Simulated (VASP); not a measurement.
A run of VASP 6.6.1:

Contents of INCAR:

```
  PREC = Accurate
  ENCUT = 520
  EDIFF = 1E-6
  ISMEAR = 0
  SIGMA = 0.02
  LREAL = Auto
  LASPH = True
  NELM = 80
  ALGO = Normal
  ISIF = 2
  LWAVE = False
  LCHARG = True
  GGA = PE
  LELF = True
  LVHAR = True
  NBANDS = 53
```

File KPOINTS:

```
Automatic mesh
0
Gamma
  2 2 2
```

POSCAR

```
Si16Ge
1.0
    0.0000000000      5.4300000000      5.4300000000
    5.4300000000      0.0000000000      5.4300000000
    5.4300000000      5.4300000000      0.0000000000
Si Ge
16 1
Direct
   -0.0006235727     -0.0004173112     -0.0075027624
    0.1356333333      0.1358106814      0.0934248619
    0.0110539595      0.0113160221      0.4668163904
    0.1173979742      0.1175931860      0.6217062615
   -0.0006265193      0.5092837937     -0.0076114180
    0.1125624309      0.6285944751      0.1309149171
   -0.0271670350      0.5087259669      0.5107802947
    0.1174385820      0.6439299263      0.6216380295
    0.5091324125     -0.0004097606     -0.0076906077
    0.6283528545      0.1129355433      0.1308198895
    0.5085479742     -0.0268140884      0.5107288214
    0.6437131676      0.1176711786      0.6215774401
    0.4876232965      0.4880034070      0.0366415285
    0.6282297422      0.6284319521      0.1307056169
    0.5081696133      0.5082160221      0.5107268877
    0.6097831492      0.6101739411      0.6701011971
    0.3551487109      0.3555604972      0.4338894107
```

Potentials or basis: VASP PAW PBE potentials, release 64 (Si, Ge_d).

Run with:

```console
$ cat potpaw_PBE.64/Si/POTCAR potpaw_PBE.64/Ge_d/POTCAR > POTCAR
$ mpirun -np 1 vasp_std > vasp.out
```

Hardware: 1 thread of Intel(R) Xeon(R) 6975P-C (Granite Rapids), on a shared host.

How long does it take, and how much memory?

Run time: 2.3 min on 1 thread of Intel(R) Xeon(R) 6975P-C (Granite Rapids), on a shared host, peak memory 0.48 GiB. Counts: scf iterations 14, k points 8.
